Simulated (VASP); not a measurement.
# Tl3Mo in VASP: single point with PBE0

Aim: the single point of Tl3Mo with PBE0.

Program: VASP 6.6.1. These are calculated values, not measurements. Logs are shortened: lines on timing, memory, paths and dates and some standing lists are left out, and cuts for length are marked.

### 1 The cell of the first run

The typed cell holds 8 atoms: a = 6.764 Å, b = 6.764 Å, c = 5.393 Å, α = 90.00°, β = 90.00°, γ = 60.00°.

### 2 Single point, PBE0

Input file POSCAR:

```
Tl3Mo
1.0
    3.3819140000      5.8576420000      0.0000000000
   -3.3819140000      5.8576420000      0.0000000000
    0.0000000000      0.0000000000      5.3927150000
Mo Tl
2 6
Direct
    0.3333000000      0.3334000000      0.2500000000
    0.6666000000      0.6667000000      0.7500000000
    0.8330000000      0.8330000000      0.2500000000
    0.1670000000      0.6660000000      0.7500000000
    0.3340000000      0.8330000000      0.2500000000
    0.1670000000      0.1670000000      0.7500000000
    0.8330000000      0.3340000000      0.2500000000
    0.6660000000      0.1670000000      0.7500000000
```

Input file INCAR.step1:

```
SYSTEM = Tl3Mo
PREC = Accurate
ENCUT = 520
EDIFF = 1E-5
ISMEAR = -1
SIGMA = 0.1
LREAL = .FALSE.
LASPH = .TRUE.
NELM = 60
ALGO = Normal
ISIF = 2
LWAVE = .TRUE.
NBANDS = 63
GGA = PE
KPAR = 2
```

Input file INCAR.step2:

```
SYSTEM = Tl3Mo
PREC = Accurate
ENCUT = 520
EDIFF = 1E-6
ISMEAR = -1
SIGMA = 0.1
LREAL = .FALSE.
LASPH = .TRUE.
NELM = 60
ALGO = Normal
ISIF = 2
LWAVE = .FALSE.
LCHARG = .TRUE.
GGA = PE
LHFCALC = .TRUE.
AEXX = 0.25
PRECFOCK = Fast
LVHAR = .TRUE.
NBANDS = 63
ISTART = 1
KPAR = 2
```

Input file KPOINTS:

```
regular mesh
0
G
  2 2 2
  0 0 0
```

Potentials or basis: VASP PAW PBE potentials, release 64 (Mo_sv, Tl_d).

Started as:

```sh
> cat potpaw_PBE.64/Mo_sv/POTCAR potpaw_PBE.64/Tl_d/POTCAR > POTCAR
> cp INCAR.step1 INCAR
> mpirun -np 2 vasp_std > vasp.out
> cp INCAR.step2 INCAR
> mpirun -np 2 vasp_std > vasp.out
```

OUTCAR:

```text
SYSTEM = Tl3Mo
   PREC = Accurate
   ENCUT = 520
   EDIFF = 1E-6
   ISMEAR = -1
   LREAL = .FALSE.
   LASPH = .TRUE.
   NELM = 60
   ISIF = 2
   GGA = PE
   LHFCALC = .TRUE.
   AEXX = 0.25
   PRECFOCK = Fast
   ISTART = 1

 ion  position               nearest neighbor table
   1  0.333  0.333  0.250-   4 3.33   4 3.33   6 3.33   6 3.33   8 3.33   8 3.33   5 3.38   3 3.38
                             7 3.38   7 3.38   5 3.38   3 3.38
   2  0.667  0.667  0.750-   5 3.33   5 3.33   3 3.33   3 3.33   7 3.33   7 3.33   4 3.38   6 3.38
                             8 3.38   8 3.38   4 3.38   6 3.38
   3  0.833  0.833  0.250-   2 3.33   2 3.33   8 3.33   4 3.33   4 3.33   8 3.33   5 3.38   7 3.38
                             1 3.38   1 3.38   5 3.39   7 3.39
   4  0.167  0.666  0.750-   1 3.33   1 3.33   5 3.33   5 3.33   3 3.33   3 3.33   6 3.38   8 3.38
                             2 3.38   2 3.38   6 3.39   8 3.39
   5  0.334  0.833  0.250-   2 3.33   2 3.33   4 3.33   4 3.33   6 3.33   6 3.33   3 3.38   7 3.38
                             1 3.38   1 3.38   3 3.39   7 3.39
   6  0.167  0.167  0.750-   1 3.33   1 3.33   7 3.33   5 3.33   5 3.33   7 3.33   8 3.38   4 3.38
                             2 3.38   2 3.38   4 3.39   8 3.39
   7  0.833  0.334  0.250-   2 3.33   2 3.33   8 3.33   8 3.33   6 3.33   6 3.33   3 3.38   5 3.38
                             1 3.38   1 3.38   3 3.39   5 3.39
   8  0.666  0.167  0.750-   1 3.33   1 3.33   7 3.33   7 3.33   3 3.33   3 3.33   6 3.38   4 3.38
                             2 3.38   2 3.38   6 3.39   4 3.39

  LATTYP: Found a hexagonal cell.
 ALAT       =     6.7638237783
 C/A-ratio  =     0.7972879213

  Lattice vectors:

 A1 = (   3.3819140000,  -5.8576420000,   0.0000000000)
 A2 = (   3.3819140000,   5.8576420000,   0.0000000000)
 A3 = (   0.0000000000,   0.0000000000,   5.3927150000)

Analysis of symmetry for initial positions (statically):
=====================================================================
 Subroutine PRICEL returns:
 Original cell was already a primitive cell.

 Routine SETGRP: Setting up the symmetry group for a
 hexagonal supercell.

 Subroutine GETGRP returns: Found  4 space group operations
 (whereof  2 operations were pure point group operations)
 out of a pool of 24 trial point group operations.

The static configuration has the point symmetry C_2 .
 The point group associated with its full space group is C_2v.

Analysis of symmetry for dynamics (positions and initial velocities):
=====================================================================
[... 118 lines left out ...]
   EFERMI =   0.00;   METHOD = LEGACY
   ISMEAR =    -1;   SIGMA  =   0.10  broadening in eV -4-tet -1-fermi 0-gaus
   EFERMI_NEDOS =   21; number of points for ismear=-14 and -15
   IALGO  =     38    algorithm
   IMIX   =      1    mixing-type and parameters
     AMIX     =   0.40;   BMIX     =  1.00
     AMIX_MAG =   1.60;   BMIX_MAG =  1.00
  volume/ion in A,a.u.               =      26.71       180.23
  Fermi-wavevector in a.u.,A,eV,Ry     =   1.295993  2.449071 22.852300  1.679597
  Thomas-Fermi vector in A             =   2.427477
   LORBIT       =      0    0 simple, 1 ext, 2 COOP (PROOUT), +10 PAW based schemes
   GGA     = PE    functional components
   LHFCALC =     T    Hartree Fock is set to
   PRECFOCK=fast      Normal, Fast or Accurate (Low or Medium for compatibility)
   ENCUT4O =  -1.0   cutoff for four orbital integrals eV
   NKREDX  =     1    reduce k-point grid by
   NKREDY  =     1    reduce k-point grid by
   NKREDZ  =     1    reduce k-point grid by
   AEXX    =    0.2500 exact exchange contribution
   HFSCREEN=    0.0000 screening length (either q_TF or 0.3 A-1)
   HFSCREENC=   0.0000 screening length for correlation (either q_TF or 0.3 A-1)
   ENCUTFOCK=  -1.0 apply spherical cutoff to Coloumb kernel
   IVDW    =     0    specifies the selected vdW correction
   LEPSILON=     F    determine dielectric tensor
   LRPA    =     F    only Hartree local field effects (RPA)
 non-spin polarized calculation
  energy-cutoff  :      520.00
  volume of cell :      213.66
 maximum number of plane-waves:      5816
  NGX = 28; NGY = 28; NGZ = 24

 number of electron     106.0000017 magnetization

 Free energy of the ion-electron system (eV)
  ---------------------------------------------------
  ext. energy  EPLUGINS =         0.00000000
  ---------------------------------------------------
  free energy    TOTEN  =       -36.56595996 eV

  energy without entropy =      -36.55318283  energy(sigma->0) =      -36.55957139

 E-fermi :   7.0117     XC(G=0):  -8.3206

 val. band max:        6.6567531463   @ k =   0.0000   0.0000   0.0000
 cond. band min:       7.5508819316   @ k =   0.0000   0.0000   0.5000
 fundamental gap:      0.8941287853
 Fermi energy:         7.0117184755

 k-point     1 :       0.0000    0.0000    0.0000
  band No.  band energies     occupation
      1     -58.5384      2.00000
      2     -58.5384      2.00000
      3     -31.3240      2.00000
      4     -31.3239      2.00000
      5     -31.3179      2.00000
      6     -31.3179      2.00000
[... 385 lines left out ...]
     62      10.7660      0.00000
     63      11.5686      0.00000

------------------------ aborting loop because EDIFF is reached ----------------------------------------

  FORCE on cell =-STRESS in cart. coord.  units (eV):
  Direction    XX          YY          ZZ          XY          YZ          ZX
  --------------------------------------------------------------------------------------
  -------------------------------------------------------------------------------------
  Total      -17.3630708    -17.3618828     -6.1490919      0.0000000      0.0000000      0.0000000
  in kB     -130.2009851   -130.1920765    -46.1103819      0.0000000      0.0000000      0.0000000
  external PRESSURE =    -102.1678145 kB  Pullay stress =       0.0000000 kB

 VOLUME and BASIS-vectors are now :
 -----------------------------------------------------------------------------
  energy-cutoff  :      520.00
  volume of cell :      213.66
      direct lattice vectors                 reciprocal lattice vectors
     3.381914000  5.857642000  0.000000000     0.147845273  0.085358579  0.000000000
    -3.381914000  5.857642000  0.000000000    -0.147845273  0.085358579  0.000000000
     0.000000000  0.000000000  5.392715000     0.000000000  0.000000000  0.185435351

 POSITION                                       TOTAL-FORCE (eV/Angst)
 -----------------------------------------------------------------------------------
     -0.00034      3.90529      1.34818        -0.000399      0.000165     -0.000000
     -0.00034      7.80999      4.04454        -0.000399     -0.000165      0.000000
      0.00000      9.75883      1.34818        -0.000065     -0.482863      0.000000
     -1.68758      4.87942      4.04454         0.418307     -0.241425      0.000000
     -1.68758      6.83587      1.34818         0.418307      0.241425     -0.000000
      0.00000      1.95645      4.04454        -0.000065      0.482863      0.000000
      1.68758      6.83587      1.34818        -0.417843      0.241081      0.000000
      1.68758      4.87942      4.04454        -0.417843     -0.241081      0.000000
 -----------------------------------------------------------------------------------
    total drift:                                0.000001      0.000005      0.000000

  FREE ENERGIE OF THE ION-ELECTRON SYSTEM (eV)
  ---------------------------------------------------
  free  energy   TOTEN  =       -36.5659599553 eV

  energy  without entropy=      -36.5531828333  energy(sigma->0) =      -36.55957139
```

OUTCAR.step1:

```text
SYSTEM = Tl3Mo
   PREC = Accurate
   ENCUT = 520
   EDIFF = 1E-5
   ISMEAR = -1
   LREAL = .FALSE.
[... 630 lines left out ...]
      0.00000      1.95645      4.04454        -0.000197      0.525438      0.000000
      1.68758      6.83587      1.34818        -0.454929      0.262533      0.000000
      1.68758      4.87942      4.04454        -0.454929     -0.262533      0.000000
 -----------------------------------------------------------------------------------
    total drift:                                0.000019      0.000000     -0.000000

  FREE ENERGIE OF THE ION-ELECTRON SYSTEM (eV)
  ---------------------------------------------------
  free  energy   TOTEN  =       -27.5959765941 eV

  energy  without entropy=      -27.2735621990  energy(sigma->0) =      -27.43476940
```

It took 27 min on 2 MPI ranks of AMD EPYC 7R13 (Zen 3), shared host; peak memory 0.38 GiB.

Results:

| Quantity | Value |
| --- | --- |
| Free energy | -36.5660 eV |
| Pressure | -10.2 GPa |
| Largest force | 0.483 eV/Å |
| Band gap on the k mesh | zero (bands 53 and 54 overlap by 1.24 eV) |

Forces in eV/Å, atoms in the order of the input:
```
Mo   0.000  0.000  0.000
Mo   0.000  0.000  0.000
Tl   0.000 -0.483  0.000
Tl   0.418 -0.241  0.000
Tl   0.418  0.241  0.000
Tl   0.000  0.483  0.000
Tl  -0.418  0.241  0.000
Tl  -0.418 -0.241  0.000
```

Stress tensor (GPa, compression positive):
```
-13.02   0.00   0.00
  0.00 -13.02   0.00
  0.00   0.00  -4.61
```

Levels at points of the mesh, in eV from the Fermi level:
```
           k point  band 51  band 52  band 53  band 54  band 55  band 56
(0.00, 0.00, 0.00)    -1.38    -0.85    -0.85    -0.35     0.75     0.75
(0.50, 0.00, 0.00)    -1.15    -0.78    -0.65    -0.64     0.81     1.11
(0.50, 0.50, 0.00)    -1.16    -0.78    -0.65    -0.64     0.81     1.11
(0.00, 0.00, 0.50)    -1.36    -1.36     0.54     0.54     0.54     0.54
(0.50, 0.00, 0.50)    -0.82    -0.82     0.60     0.60     0.71     0.71
(0.50, 0.50, 0.50)    -0.82    -0.82     0.60     0.60     0.71     0.71
```

Caveat: the k points lie up to 0.58 Å⁻¹ apart, too coarse for converged energies and pressures of a metal; the PAW data sets were made with another functional, which shifts forces and pressure a little; spin-orbit coupling is left out, which moves the levels of the heavy elements.

The gap in the log of VASP goes by the Fermi energy; the results here count the filled bands.